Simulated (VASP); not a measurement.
Wanted: the native input for a VASP 6.6.1 run.

```
Task                   : single point
Functional             : LDA
Potentials or basis    : VASP PAW LDA potentials, release 64 (Cu_sv_GW)
Cutoff                 : 820 eV
k mesh                 : 7 × 7 × 2
Occupations            : fermi-dirac, width 0.1 eV
Spin                   : no spin polarisation
Dipole correction      : no
Further INCAR settings : ALGO = Normal; EDIFF = 1e-06; NBANDS = 46
```

The structure of Cu lies in POSCAR:

```
Cu
1.0
    2.5307600000      0.0000000000      0.0000000000
   -1.2653800000      2.1917100000      0.0000000000
    0.0000000000      0.0000000000      8.2618200000
Cu
4
Direct
    0.9925800000      0.9985900000      0.9998000000
    0.3240000000      0.6569400000      0.2506100000
    0.0082400000      0.0061200000      0.5010500000
    0.6724400000      0.3369600000      0.7519600000
```

These files were run (other wordings do the same):

INCAR

```
SYSTEM = Cu
  ALGO = Normal
  EDIFF = 1E-6
  ENCUT = 820
  GGA_COMPAT = .False.
  ISIF = 2
  ISMEAR = -1
  LASPH = .True.
  LCHARG = .True.
  LELF = .True.
  LREAL = .False.
  LVHAR = .True.
  LWAVE = .False.
  NBANDS = 46
  NELM = 120
  PREC = Accurate
  SIGMA = 0.1
```

KPOINTS

```
k-points
0
Gamma
  7 7 2
  0 0 0
```

Potentials or basis: VASP PAW LDA potentials, release 64 (Cu_sv_GW).

Launch:

```bash
$ cat potpaw_LDA.64/Cu_sv_GW/POTCAR > POTCAR
$ mpirun -np 1 vasp_std > vasp.out
```

Results of the run:

```json
{
 "Pressure": "-10.0 GPa",
 "Largest force": "0.096 eV/Å",
 "Band gap on the k mesh": "zero (bands 38 and 39 overlap by 4.26 eV)"
}
```

Caveat: the k points lie up to 0.41 Å⁻¹ apart, too coarse for converged energies and pressures of a metal.

It took 8.4 min on 1 thread of AMD EPYC 7R43 64-Core Processor (Zen 3), with other jobs on the host, peak memory 0.25 GiB.
